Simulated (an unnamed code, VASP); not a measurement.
AlNi: VASP beside the unnamed code

```xyz
2
Lattice="1.9875 -1.9874 0.0000 1.9875 1.9874 0.0000 0.0000 0.0000 3.0984" Properties=species:S:1:pos:R:3 pbc="T T T"
Al    0.0000    0.0000    0.0000
Ni    1.9875    0.0000    1.5492
```

Alike in both runs: task single point; functional PBEsol; k mesh 16 × 16 × 16; occupations gaussian, width 0.15 eV; no spin polarisation.

|  | VASP | unnamed code |
| --- | --- | --- |
| version | VASP 6.6.1 | unnamed code |
| potentials or method | VASP PAW PBE potentials, release 64 (Al, Ni) | scalar-relativistic, plane waves, PAW |
| plane-wave cutoff (eV) | 520 | 520 |
| valence electrons in the cell | 13 | 21 |

VASP gave:

* gap on the k mesh at the Fermi level (eV): none
* pressure (GPa): -6.2
* traceless stress, the component that is largest in VASP (GPa): -3.35

Question: Estimate the unnamed code's values.

Answer: gap on the k mesh at the Fermi level (eV): none; pressure (GPa): -6.4; traceless stress, the component that is largest in VASP (GPa): -3.23.

VASP's potentials were made for PBE, not for PBEsol, and the unnamed code warns of the same on its side. A gap of «none» marks a metal or a gap that the smearing closes. VASP's potentials hold 13 valence electrons a cell and the unnamed code's 21, so a difference there can come from the potentials and not from the codes. The unnamed code's warnings: near symmetry operations not taken.

Time and hardware:

|  | VASP | unnamed code |
| --- | --- | --- |
| wall time | not given | 19 s |
| run on | 1 core | 2 threads |
| processor | Intel Xeon 6975P-C (Granite Rapids) | Arm Neoverse N1 |
| launch command | `mpirun -np 1 vasp_std > vasp.out` | `dft run input.yaml --threads 2 --pin off --max-ram 4096MiB --backend cpu --events-out ev --progress --plain --runs-dir out` |

Each time is that of a single run on a shared host, so it is rough. A run may also have computed things that aren't shown. The unnamed code was a development build.
